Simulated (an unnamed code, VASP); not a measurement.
# Hf3ZrTe8 in VASP and in the unnamed code

INCAR

```
SYSTEM = Hf3ZrTe8
ALGO = Normal
EDIFF = 1E-6
EDIFFG = -0.01
ENCUT = 600
GGA = PE
IBRION = 2
ISIF = 3
ISMEAR = 0
KPAR = 4
LASPH = .TRUE.
LCHARG = .FALSE.
LREAL = .FALSE.
LWAVE = .FALSE.
NELM = 60
NSW = 100
PREC = Accurate
SIGMA = 0.1
```

The input KPOINTS:

```
k-points
0
G
  6 6 6
  0 0 0
```

File POSCAR:

```
Hf3ZrTe8
1.0
    7.1590171000     -3.9768899000      0.0000000000
    7.1590171000      3.9768899000      0.0000000000
   -0.0040156000      0.0000000000      6.8903381000
Zr Hf Te
1 3 8
Direct
    0.5000000000      0.5000000000      0.0000000000
    0.0000000000      0.0000000000      0.0000000000
    0.7495270000      0.2504730000      0.5000000000
    0.2504730000      0.7495270000      0.5000000000
    0.1236420000      0.1236420000      0.3331850000
    0.6244140000      0.6244140000      0.3355180000
    0.8758560000      0.3727610000      0.8322540000
    0.3727610000      0.8758560000      0.8322540000
    0.1241440000      0.6272390000      0.1677460000
    0.6272390000      0.1241440000      0.1677460000
    0.8763580000      0.8763580000      0.6668150000
    0.3755860000      0.3755860000      0.6644820000
```

Input for the unnamed code:

```yaml
crystal:
  lattice:
    - [7.1590171, -3.9768899, 0.0]
    - [7.1590171, 3.9768899, 0.0]
    - [-0.0040156, 0.0, 6.8903381]
  atoms:
    - { symbol: Zr, position: [0.5, 0.5, 0.0] }
    - { symbol: Hf, position: [0.0, 0.0, 0.0] }
    - { symbol: Hf, position: [0.749527, 0.250473, 0.5] }
    - { symbol: Hf, position: [0.250473, 0.749527, 0.5] }
    - { symbol: Te, position: [0.123642, 0.123642, 0.333185] }
    - { symbol: Te, position: [0.624414, 0.624414, 0.335518] }
    - { symbol: Te, position: [0.875856, 0.372761, 0.832254] }
    - { symbol: Te, position: [0.372761, 0.875856, 0.832254] }
    - { symbol: Te, position: [0.124144, 0.627239, 0.167746] }
    - { symbol: Te, position: [0.627239, 0.124144, 0.167746] }
    - { symbol: Te, position: [0.876358, 0.876358, 0.666815] }
    - { symbol: Te, position: [0.375586, 0.375586, 0.664482] }
basis:
  ecutwfc: 420
kpoints:
  mp_grid: { grid: [6, 6, 6] }
hamiltonian:
  xc: pbe
scf:
  occupations: { method: gaussian, width: 0.1 }
output:
  forces: true
  stress: true
  eigenvalues: true
relax:
  adjacent_minimum: "off"
  f_tol: 0.01
  max_steps: 80
  cell: { stress_tol: 0.05 }
```

Alike in both runs: task relaxation of cell and atoms; functional PBE; k mesh 6 × 6 × 6; occupations gaussian, width 0.1 eV; no spin polarisation.

|  | VASP | unnamed code |
| --- | --- | --- |
| version | VASP 6.6.1 | unnamed code |
| potentials or method | VASP PAW PBE potentials, release 64 (Zr_sv, Hf_pv, Te) | scalar-relativistic, plane waves, PAW |
| plane-wave cutoff (eV) | 600 | 420 |
| valence electrons in the cell | 90 | 218 |

The unnamed code gave:

| Item | Value |
| --- | --- |
| gap on the k mesh at the Fermi level, each at its own relaxed structure (eV) | none |
| relaxed volume (Å³/atom) | 32.70 |
| relaxed length of the cell vector where the two differ most in proportion (Å) | 6.890 |

Q: Estimate VASP's values.

A: gap on the k mesh at the Fermi level, each at its own relaxed structure (eV): none; relaxed volume (Å³/atom): 32.63; relaxed length of the cell vector where the two differ most in proportion (Å): 6.885.

A gap of «none» marks a metal or a gap that the smearing closes. VASP's potentials hold 90 valence electrons a cell and the unnamed code's 218, so a difference there can come from the potentials and not from the codes.

Neither program's run includes spin-orbit coupling.

Run times:

- unnamed code: 126 s of wall time on 4 threads of an Intel Xeon Platinum 8375C (Ice Lake), started by `dft run input.yaml --threads 4 --pin off --max-ram 8192MiB --backend cpu --events-out ev --progress --plain --runs-dir out`.

Each run was timed once on a host shared with other jobs, which can slow it. The unnamed code's time covers its whole relaxation, of 2 steps. The unnamed code was a development build.
